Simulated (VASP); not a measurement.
Input of a VASP 6.6.1 run:

File INCAR:

```
ALGO = Normal
EDIFF = 1E-6
ENCUT = 520
GGA = CA
ISIF = 2
ISMEAR = 0
ISPIN = 2
LASPH = T
LCHARG = F
LMAXMIX = 4
LORBIT = 11
LREAL = F
LWAVE = F
MAGMOM = 0 0 0 0 0.58 0.58
NBANDS = 46
NELM = 150
PREC = Accurate
SIGMA = 0.2
```

KPOINTS

```
k-points
0
Gamma
  10 10 10
```

File POSCAR:

```
Ti2Co
1.0
    0.0000000000      3.4342545327      3.4342545327
    3.4342545327      0.0000000000      3.4342545327
    3.4342545327      3.4342545327      0.0000000000
Ti Co
4 2
Direct
    0.1250000000      0.1250000000      0.1250000000
    0.6250000000      0.1250000000      0.1250000000
    0.1250000000      0.1250000000      0.6250000000
    0.1250000000      0.6250000000      0.1250000000
    0.5000000000      0.5000000000      0.5000000000
    0.7500000000      0.7500000000      0.7500000000
```

Potentials or basis: VASP PAW LDA potentials, release 64 (Ti_sv, Co).

Run with:

```sh
$ cat potpaw_LDA.64/Ti_sv/POTCAR potpaw_LDA.64/Co/POTCAR > POTCAR
$ mpirun -np 1 vasp_std > vasp.out
```

Task: Estimate the site moments.

Result: Ti +0.01; Co +0.26 μB.

Task: Predict the pressure.

Result: -0.3 GPa.

Cost: the LDA single point behind this (6 atoms in its input) took 4.3 min of wall time on one MPI rank of Intel Xeon 6975P-C (Granite Rapids). The host was shared with other jobs.
